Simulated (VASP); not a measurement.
Write the native input for VASP 6.6.1 that does the following.

| Property | Result |
| --- | --- |
| Task | relaxation of cell and atoms |
| Functional | PBEsol |
| Potentials or basis | VASP PAW PBE potentials, release 64 (Bi_d) |
| Cutoff | 500 eV |
| k mesh | 10 × 10 × 10 |
| Occupations | gaussian, width 0.1 eV |
| Spin | no spin polarisation |
| Dipole correction | no |
| Further INCAR settings | ALGO = Normal; EDIFF = 1e-07; IBRION = 2; EDIFFG = -0.05; NSW = 80; ISIF = 3 |

The structure of Bi lies in POSCAR:

```
Bi
1.0
   -1.5053526707      1.5053526707      1.5053526707
    1.5053526707     -1.5053526707      1.5053526707
    1.5053526707      1.5053526707     -1.5053526707
Bi
1
Direct
    0.0000000000      0.0000000000      0.0000000000
```

This isn't the form of Bi at room conditions, which is rhombohedral.

These files were run (other wordings do the same):

INCAR

```
SYSTEM = Bi
ALGO     = Normal         ! electronic algorithm
EDIFF    = 1E-7           ! SCF threshold, eV
EDIFFG   = -0.05          ! ionic threshold
ENCUT    = 500            ! plane-wave cutoff, eV
GGA      = PS             ! functional
GGA_COMPAT= .False.      
IBRION   = 2              ! ionic algorithm
ISIF     = 3              ! what is computed and relaxed
ISMEAR   = 0              ! smearing method
LASPH    = .True.         ! aspherical terms in the spheres
LCHARG   = .False.        ! write CHGCAR
LREAL    = .False.        ! projectors in reciprocal space
LWAVE    = .False.        ! write WAVECAR
NELM     = 120            ! most SCF steps
NELMIN   = 4            
NSW      = 80             ! ionic steps
PREC     = Accurate       ! precision mode
SIGMA    = 0.1            ! smearing width, eV
```

KPOINTS

```
k-points
0
Gamma
  10 10 10
  0 0 0
```

Potentials or basis: VASP PAW PBE potentials, release 64 (Bi_d).

Command:

```sh
$ cat potpaw_PBE.64/Bi_d/POTCAR > POTCAR
$ mpirun -np 1 vasp_std > vasp.out
```

It gave:

```json
{"Relaxed volume": "29.77 Å³/atom", "Relaxed cell": "a = 3.382 Å, b = 3.382 Å, c = 3.382 Å, α = 109.47°, β = 109.47°, γ = 109.47°", "Space group after relaxing (to 0.1 Å)": "Im-3m (No. 229)", "Pressure after relaxing": "0.2 GPa", "Band gap on the k mesh": "zero (an odd number of electrons rules out a gap without spin polarisation)"}
```

Caveat: the volume moved by over 15 % at a fixed basis, so the end points are rough; the PAW data sets were made with another functional, which shifts forces and pressure a little; spin-orbit coupling is left out, which moves the levels of the heavy elements.

It took 110 s on 1 thread of Intel Xeon 8481C (shared host), peak memory 0.13 GiB.
